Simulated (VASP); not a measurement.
MnO:

```xyz
2
Lattice="0.0000 2.5443 2.5443 2.5443 0.0000 2.5443 2.5443 2.5443 0.0000" Properties=species:S:1:pos:R:3 pbc="T T T"
Mn    0.0000    0.0000    0.0000
O     3.8165    3.8165    3.8165
```

Base run:

| Property | Result |
| --- | --- |
| Program | VASP 6.6.1 |
| Functional | PBE |
| Potentials or basis | VASP PAW PBE potentials, release 64 (Mn_pv, O) |
| Cutoff | 520 eV |
| k mesh | 6 × 6 × 6 |
| Occupations | gaussian, width 0.1 eV |
| Spin | collinear spin, ferromagnetic start |
| Starting moments | [4.0, 0.0] μB |

Its results: band gap on the k mesh zero (filled and empty bands touch); pressure -13.8 GPa; net moment 5.00 μB per cell; site moments Mn +4.48; O +0.15 μB.

The run is repeated on the same cell with these changes: potentials or basis from VASP PAW PBE potentials, release 64 (Mn_pv, O) to VASP PAW PBE potentials, release 64 (Mn_sv, O); cutoff from 520 eV to 600 eV; further incar settings from ALGO = Normal; EDIFF = 1e-06; NBANDS = 20 to ALGO = Normal; EDIFF = 1e-06; NBANDS = 22; valence electrons from 19 to 21. What comes out?

Band gap on the k mesh zero (filled and empty bands touch); pressure -14.9 GPa; net moment 5.00 μB per cell; site moments Mn +4.28; O +0.15 μB.

Caveats: a cell with one magnetic atom can't hold antiferromagnetic order, which such compounds often take; semilocal functionals often make such compounds metallic where correlation or magnetic order opens a gap, which also shifts bond lengths.

Cost: of two timed runs behind this (PBE single point; inputs of 2 atoms), the shorter took 15 s of wall time and the longer 46 s, on one MPI rank of AMD EPYC 9R45 (Zen 5) or Intel Xeon Platinum 8375C (Ice Lake). Launch command: `mpirun -np 1 vasp_std > vasp.out`. The hosts were shared, so the times are rough.
